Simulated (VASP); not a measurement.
A run of VASP 6.6.1 is set up as follows.

Contents of POSCAR:

```
KTaO3
1.0
    3.9362413878      0.0000000000      0.0000000000
    0.0000000000      3.9362413878      0.0000000000
    0.0000000000      0.0000000000      3.9362413878
K Ta O
1 1 3
Direct
    0.0000000000      0.0000000000      0.0000000000
    0.5000000000      0.5000000000      0.5000000000
    0.0000000000      0.5000000000      0.5000000000
    0.5000000000      0.5000000000      0.0000000000
    0.5000000000      0.0000000000      0.5000000000
```

Contents of INCAR.step1:

```
ALGO = Normal
EDIFF = 1E-4
ENCUT = 520
GGA = PE
ISMEAR = 0
LASPH = T
LCHARG = F
LREAL = F
LWAVE = T
NBANDS = 27
NELM = 60
PREC = Accurate
SIGMA = 0.05
```

Contents of INCAR.step2:

```
ALGO = Normal
EDIFF = 1E-6
ENCUT = 520
ISIF = 2
ISMEAR = 0
ISTART = 1
LASPH = T
LCHARG = T
LELF = T
LMIXTAU = T
LREAL = F
LVHAR = T
LWAVE = F
METAGGA = R2SCAN
NBANDS = 27
NELM = 60
PREC = Accurate
SIGMA = 0.05
```

The input KPOINTS:

```
k-points
0
Gamma
  6 6 6
```

Potentials or basis: VASP PAW PBE potentials, release 64 (K_sv, Ta_pv, O).

Launch:

```console
$ cat potpaw_PBE.64/K_sv/POTCAR potpaw_PBE.64/Ta_pv/POTCAR potpaw_PBE.64/O/POTCAR > POTCAR
$ cp INCAR.step1 INCAR
$ mpirun -np 1 vasp_std > vasp.out
$ cp INCAR.step2 INCAR
$ mpirun -np 1 vasp_std > vasp.out
```

Q: Predict the pressure.

A: 10.5 GPa.

Q: Predict the band gap on the k mesh.

A: 2.70 eV (least direct gap 3.33 eV).

Caveat: the cell stands under pressure; the PAW data sets were made with another functional, which shifts forces and pressure a little; spin-orbit coupling is left out, which moves the levels of the heavy elements. A k mesh can miss the band edges.

Run time: the r2SCAN single point behind this (5 atoms in its input) took 89 s on one MPI rank of Intel Xeon Platinum 8488C (Sapphire Rapids). The host was shared with other jobs, which can slow a run.
